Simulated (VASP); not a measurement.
# Ca in VASP: single point with PBE

Aim: the single point of Ca with PBE.

Program: VASP 6.6.1. These are calculated values, not measurements. Logs are shortened: lines on timing, memory, paths and dates and some standing lists are left out, and cuts for length are marked.

### 1 The cell of the first run

The cell holds a sublattice, 2 atoms: a = 5.245 Å, b = 5.245 Å, c = 5.245 Å, α = 64.68°, β = 64.68°, γ = 64.68°.

### 2 Single point, PBE

INCAR

```
SYSTEM = Ca
PREC     = Accurate       ! precision mode
ENCUT    = 400            ! plane-wave cutoff, eV
EDIFF    = 1E-6           ! SCF threshold, eV
ISMEAR   = 0              ! smearing method
SIGMA    = 0.1            ! smearing width, eV
LREAL    = .FALSE.        ! projectors in reciprocal space
LASPH    = .TRUE.         ! aspherical terms in the spheres
NELM     = 120            ! most SCF steps
ALGO     = Normal         ! electronic algorithm
ISIF     = 2              ! what is computed and relaxed
LWAVE    = .FALSE.        ! write WAVECAR
LCHARG   = .FALSE.        ! write CHGCAR
GGA      = PE             ! functional
NBANDS   = 17             ! bands
GGA_COMPAT= .FALSE.
```

KPOINTS

```
Automatic mesh
0
G
  9 9 9
  0 0 0
```

POSCAR

```
Ca
1.0
    2.8056907297      1.6198662981      4.1249816223
   -2.8056907297      1.6198662981      4.1249816223
    0.0000000000     -3.2397325961      4.1249816223
Ca
2
Direct
    0.8720504400      0.8720504400      0.8720504400
    0.1279495600      0.1279495600      0.1279495600
```

Potentials or basis: VASP PAW PBE potentials, release 64 (Ca_sv).

The run is started by

```
$ cat potpaw_PBE.64/Ca_sv/POTCAR > POTCAR
$ mpirun -np 1 vasp_std > vasp.out
```

OUTCAR:

```text
SYSTEM = Ca
   PREC = Accurate
   ENCUT = 400
   EDIFF = 1E-6
   ISMEAR = 0
   LREAL = .FALSE.
   LASPH = .TRUE.
   NELM = 120
   ISIF = 2
   GGA = PE

 ion  position               nearest neighbor table
   1  0.872  0.872  0.872-   2 3.17
   2  0.128  0.128  0.128-   1 3.17

  LATTYP: Found a trigonal (rhomboedric) cell.
 ALAT       =     5.2451254207
 COS(alpha) =     0.4277341433

  Lattice vectors:

 A1 = (   2.8056907297,   1.6198662981,   4.1249816223)
 A2 = (  -2.8056907297,   1.6198662981,   4.1249816223)
 A3 = (   0.0000000000,  -3.2397325961,   4.1249816223)

Analysis of symmetry for initial positions (statically):
=====================================================================
 Subroutine PRICEL returns:
 Original cell was already a primitive cell.

 Routine SETGRP: Setting up the symmetry group for a
 trigonal (rhombohedral) supercell.

 Subroutine GETGRP returns: Found 12 space group operations
 (whereof 12 operations were pure point group operations)
 out of a pool of 12 trial point group operations.

The static configuration has the point symmetry D_3d.

Analysis of symmetry for dynamics (positions and initial velocities):
=====================================================================
 Subroutine PRICEL returns:
 Original cell was already a primitive cell.

 Routine SETGRP: Setting up the symmetry group for a
 trigonal (rhombohedral) supercell.

 Subroutine GETGRP returns: Found 12 space group operations
 (whereof 12 operations were pure point group operations)
 out of a pool of 12 trial point group operations.

The dynamic configuration has the point symmetry D_3d.

 Subroutine INISYM returns: Found 12 space group operations
 (whereof 12 operations are pure point group operations),
 and found     1 'primitive' translations

----------------------------------------------------------------------------------------

                                     Primitive cell

  volume of cell :     112.4844

  direct lattice vectors                    reciprocal lattice vectors
     2.805690730  1.619866298  4.124981622     0.178209236  0.102889150  0.080808441
    -2.805690730  1.619866298  4.124981622    -0.178209236  0.102889150  0.080808441
     0.000000000 -3.239732596  4.124981622     0.000000000 -0.205778300  0.080808441

  length of vectors
     5.245125421  5.245125421  5.245125421     0.221076260  0.221076260  0.221076260

[... 79 lines left out ...]
   NELM   =    120;   NELMIN=  2; NELMDL= -5     # of ELM steps
   EDIFF  = 0.1E-05   stopping-criterion for ELM
   LREAL  =      F    real-space projection
   EDIFFG = 0.1E-04   stopping-criterion for IOM
   NSW    =      0    number of steps for IOM
   IBRION =     -1    ionic relax: 0-MD 1-quasi-New 2-CG
   NFREE  =      0    steps in history (QN), initial steepest desc. (CG)
   ISIF   =      2    stress and relaxation
   ISYM   =      2    0-nonsym 1-usesym 2-fastsym
   POTIM  = 0.5000    time-step for ionic-motion
   TEBEG  =    0.0;   TEEND  =   0.0 temperature during run
   PSTRESS=    0.0 pullay stress
   NELECT =      20.0000    total number of electrons
   NUPDOWN=      -1.0000    fix difference up-down
   EMIN   =  10.00;   EMAX   =-10.00  energy-range for DOS
   EFERMI =   0.00;   METHOD = LEGACY
   ISMEAR =     0;   SIGMA  =   0.10  broadening in eV -4-tet -1-fermi 0-gaus
   EFERMI_NEDOS =   21; number of points for ismear=-14 and -15
   IALGO  =     38    algorithm
   IMIX   =      4    mixing-type and parameters
     AMIX     =   0.40;   BMIX     =  1.00
     AMIX_MAG =   1.60;   BMIX_MAG =  1.00
  volume/ion in A,a.u.               =      56.24       379.54
  Fermi-wavevector in a.u.,A,eV,Ry     =   0.920564  1.739614 11.530100  0.847438
  Thomas-Fermi vector in A             =   2.045884
   LORBIT       =      0    0 simple, 1 ext, 2 COOP (PROOUT), +10 PAW based schemes
   GGA     = PE    functional components
   LHFCALC =     F    Hartree Fock is set to
   AEXX    =    0.0000 exact exchange contribution
   IVDW    =     0    specifies the selected vdW correction
   LEPSILON=     F    determine dielectric tensor
   LRPA    =     F    only Hartree local field effects (RPA)
 non-spin polarized calculation
 Gauss-broadening in eV      SIGMA  =   0.10
  energy-cutoff  :      400.00
  volume of cell :      112.48
 maximum number of plane-waves:      2071
 NGX is ok and might be reduce to    36
   NGX = 17   NGY = 17   NGZ = 17

 number of electron      19.9999998 magnetization

 Free energy of the ion-electron system (eV)
  ---------------------------------------------------
  ext. energy  EPLUGINS =         0.00000000
  ---------------------------------------------------
  free energy    TOTEN  =        -1.53641546 eV

  energy without entropy =       -1.51732826  energy(sigma->0) =       -1.52687186

 E-fermi :   0.7923     XC(G=0):  -6.7745

 val. band max:        0.7917091070   @ k =   0.4444   0.4444   0.0000
 cond. band min:       0.7953106252   @ k =  -0.4444  -0.4444   0.1111
 fundamental gap:      0.0036015182
 Fermi energy:         0.7922743338

 k-point     1 :       0.0000    0.0000    0.0000
  band No.  band energies     occupation
      1     -41.9872      2.00000
      2     -41.9151      2.00000
      3     -23.0753      2.00000
      4     -23.0162      2.00000
      5     -23.0162      2.00000
      6     -22.8721      2.00000
[... 457 lines left out ...]
      4     -23.0604      2.00000
      5     -22.9658      2.00000
      6     -22.9281      2.00000
[... 9 lines left out ...]
     16       2.6873      0.00000
     17       3.0217      0.00000

 [... further k-points ...]

------------------------ aborting loop because EDIFF is reached ----------------------------------------

  FORCE on cell =-STRESS in cart. coord.  units (eV):
  Direction    XX          YY          ZZ          XY          YZ          ZX
  --------------------------------------------------------------------------------------
  -------------------------------------------------------------------------------------
  Total        1.2354476      1.2354476      1.5317897      0.0000000      0.0000000      0.0000000
  in kB       17.5971642     17.5971642     21.8181289      0.0000000      0.0000000      0.0000000
  external PRESSURE =      19.0041524 kB  Pullay stress =       0.0000000 kB

 VOLUME and BASIS-vectors are now :
 -----------------------------------------------------------------------------
  energy-cutoff  :      400.00
  volume of cell :      112.48
      direct lattice vectors                 reciprocal lattice vectors
     2.805690730  1.619866298  4.124981622     0.178209236  0.102889150  0.080808441
    -2.805690730  1.619866298  4.124981622    -0.178209236  0.102889150  0.080808441
     0.000000000 -3.239732596  4.124981622     0.000000000 -0.205778300  0.080808441

 POSITION                                       TOTAL-FORCE (eV/Angst)
 -----------------------------------------------------------------------------------
      0.00000      0.00000     10.79158         0.000000     -0.000000     -0.689068
      0.00000      0.00000      1.58337         0.000000      0.000000      0.689068
 -----------------------------------------------------------------------------------
    total drift:                                0.000000     -0.000000     -0.000000

  FREE ENERGIE OF THE ION-ELECTRON SYSTEM (eV)
  ---------------------------------------------------
  free  energy   TOTEN  =        -1.5364154562 eV

  energy  without entropy=       -1.5173282604  energy(sigma->0) =       -1.52687186
```

stdout:

```text
POSCAR found type information on POSCAR Ca
 POSCAR found :  1 types and       2 ions
 scaLAPACK will be used
 LDA part: xc-table for (Slater+PW92), standard interpolation
 POSCAR, INCAR and KPOINTS ok, starting setup
 FFT: planning ... GRIDC
 FFT: planning ... GRID_SOFT
 FFT: planning ... GRID
 WAVECAR not read
 entering main loop
```

It took 55 s on 1 thread of Intel Xeon Platinum 8375C at 2.90GHz (Ice Lake), shared host; peak memory 0.25 GiB.

What came out:

```yaml
Free_energy: -1.5364 eV
Pressure: 1.9 GPa
Largest_force: 0.689 eV/Å
Band_gap_on_the_k_mesh: zero (bands 10 and 11 overlap by 1.10 eV)
```

Forces in eV/Å, atoms in the order of the input:
```
Ca   0.000  0.000 -0.689
Ca   0.000  0.000  0.689
```

Stress tensor (GPa, compression positive):
```
1.76 0.00 0.00
0.00 1.76 0.00
0.00 0.00 2.18
```
